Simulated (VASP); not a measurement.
Here is a VASP 6.6.1 calculation.

The input INCAR:

```
PREC     = Accurate       # precision mode
ENCUT    = 520            # plane-wave cutoff, eV
EDIFF    = 1E-6           # SCF threshold, eV
ISMEAR   = 0              # smearing method
SIGMA    = 0.01           # smearing width, eV
LREAL    = Auto         
LASPH    = True           # aspherical terms in the spheres
NELM     = 120            # most SCF steps
ALGO     = Normal         # electronic algorithm
ISIF     = 2              # what is computed and relaxed
LWAVE    = False          # write WAVECAR
LCHARG   = False          # write CHGCAR
GGA      = PE             # functional
NELECT   = 210.0        
NBANDS   = 138            # bands
GGA_COMPAT= False        
ISYM     = -1
```

File KPOINTS:

```
explicit points
1
Reciprocal
  0.25000000   0.25000000   0.25000000 1
```

Contents of POSCAR:

```
Mg27HO26
1.0
    0.0000000000      6.3815718500      6.3815718500
    6.3815718500      0.0000000000      6.3815718500
    6.3815718500      6.3815718500      0.0000000000
Mg O H
27 26 1
Direct
    0.0002458758      0.0000560379     -0.0005821839
    0.0002420214      0.0000923016      0.3322733455
    0.0003016862      0.0001035331      0.6664174996
    0.0002706406      0.3329995321     -0.0006714836
    0.0007115489      0.3332666026      0.3325389871
    0.0002752721      0.3331955204      0.6662596441
    0.0002809283      0.6671702497     -0.0006348340
    0.0002647573      0.6669277690      0.3324925224
   -0.0001593994      0.6669263156      0.6661435961
    0.3331039632      0.0000817009     -0.0006708794
    0.3334496301      0.0005454460      0.3325194377
    0.3333280787      0.0000799271      0.6662730182
    0.3334255231      0.3332430618     -0.0001643688
    0.3334217690      0.3332315073      0.3325469172
    0.3258872091      0.3259984335      0.6733682919
    0.3333229149      0.6670147380     -0.0006333698
    0.3258785625      0.6741137031      0.3252875199
    0.3261224041      0.6743110380      0.6736136024
    0.6673934602      0.0000898973     -0.0006156876
    0.6671977609      0.0000609462      0.3324562654
    0.6671004619     -0.0003754468      0.6661857074
    0.6672404048      0.3331208198     -0.0006300550
    0.6744194349      0.3258749206      0.3251073527
    0.6746398273      0.3260769880      0.6734583144
    0.6671105886      0.6669192439     -0.0011225629
    0.6746493333      0.6741684140      0.3253261489
    0.6671231552      0.6669110465      0.6662099791
    0.1667001173      0.1665786499      0.1658473981
    0.1667356084      0.1665866021      0.4998728319
    0.1660197680      0.1658770260      0.8335432777
    0.1666920439      0.5006089688      0.1658520927
    0.1700703219      0.5000977341      0.4993280407
    0.1701001696      0.5000828395      0.8295222170
    0.1660381326      0.8342638178      0.1651505693
    0.1700959929      0.8302484939      0.4993593136
    0.1660449323      0.8343281528      0.8335576257
    0.5008243000      0.1665451065      0.1658592328
    0.5002706660      0.1699862161      0.4993350555
    0.5002849537      0.1699531267      0.8294999047
    0.5002539536      0.5000988982      0.1692046835
    0.5002684951      0.5000891708      0.8295017307
    0.5002603278      0.8302371530      0.1692089944
    0.5002768482      0.8302292681      0.4993546175
    0.4997408617      0.8336094847      0.8328409746
    0.8345285177      0.1658749887      0.1651324998
    0.8304438758      0.1699189320      0.4993692826
    0.8345355608      0.1658778561      0.8335675641
    0.8304389409      0.5000909206      0.1691806172
    0.8304525863      0.5001005408      0.4993723566
    0.8338512615      0.4995730845      0.8328562943
    0.8344942556      0.8342729478      0.1651809388
    0.8338160867      0.8336026191      0.4988057039
    0.8338450948      0.8335985680      0.8328543949
    0.5002288679      0.5002035621      0.4993017800
```

Potentials or basis: VASP PAW PBE potentials, release 64 (Mg, O, H).

Run with:

```bash
$ cat potpaw_PBE.64/Mg/POTCAR potpaw_PBE.64/O/POTCAR potpaw_PBE.64/H/POTCAR > POTCAR
$ mpirun -np 1 vasp_std > vasp.out
```

Estimate the largest force.

0.031 eV/Å.

Forces on the atoms (eV/Å):
```
Mg  -0.005 -0.003  0.003
Mg  -0.012 -0.011  0.000
Mg   0.013  0.012 -0.002
Mg  -0.010  0.000 -0.011
Mg  -0.007  0.006  0.006
Mg  -0.001  0.010 -0.012
Mg   0.011 -0.001  0.011
Mg   0.001 -0.013  0.014
Mg   0.008 -0.005 -0.007
Mg  -0.001 -0.002 -0.005
Mg  -0.002  0.001  0.004
Mg   0.006  0.002 -0.005
Mg  -0.001  0.005  0.003
Mg  -0.007 -0.002  0.002
Mg  -0.010  0.016 -0.023
Mg   0.005 -0.004  0.001
Mg  -0.012 -0.025  0.015
Mg   0.022  0.009  0.010
Mg   0.000  0.005  0.006
Mg  -0.006 -0.002  0.007
Mg   0.002 -0.001 -0.004
Mg  -0.004  0.004 -0.001
Mg  -0.024 -0.009 -0.010
Mg   0.010  0.025 -0.015
Mg   0.002 -0.005 -0.001
Mg   0.012 -0.014  0.023
Mg   0.006 -0.001  0.000
O    0.003  0.005  0.005
O   -0.003 -0.004  0.004
O    0.000  0.000  0.006
O   -0.005  0.006 -0.002
O    0.002  0.006  0.003
O   -0.004 -0.002  0.003
O    0.001  0.003 -0.001
O   -0.003  0.004 -0.002
O   -0.004  0.002 -0.001
O    0.004 -0.006 -0.004
O    0.005 -0.001  0.002
O    0.000 -0.006  0.003
O    0.003  0.005 -0.003
O   -0.004 -0.002  0.001
O    0.001  0.004 -0.004
O   -0.003  0.002 -0.005
O   -0.003  0.004  0.005
O    0.004 -0.003 -0.003
O    0.004 -0.005  0.003
O    0.001 -0.005  0.000
O    0.003  0.004 -0.004
O   -0.002 -0.004 -0.006
O    0.002 -0.006  0.001
O   -0.001  0.001 -0.002
O    0.005  0.005 -0.005
O   -0.004 -0.005 -0.004
H   -0.001  0.002 -0.001
```

Caveat: the cell carries a net charge on a neutralising background, which shifts energy and pressure.

The PBE single point behind this (54 atoms in its input) needed 4.5 min on one MPI rank of Intel Xeon 8259CL. The host was shared with other jobs.
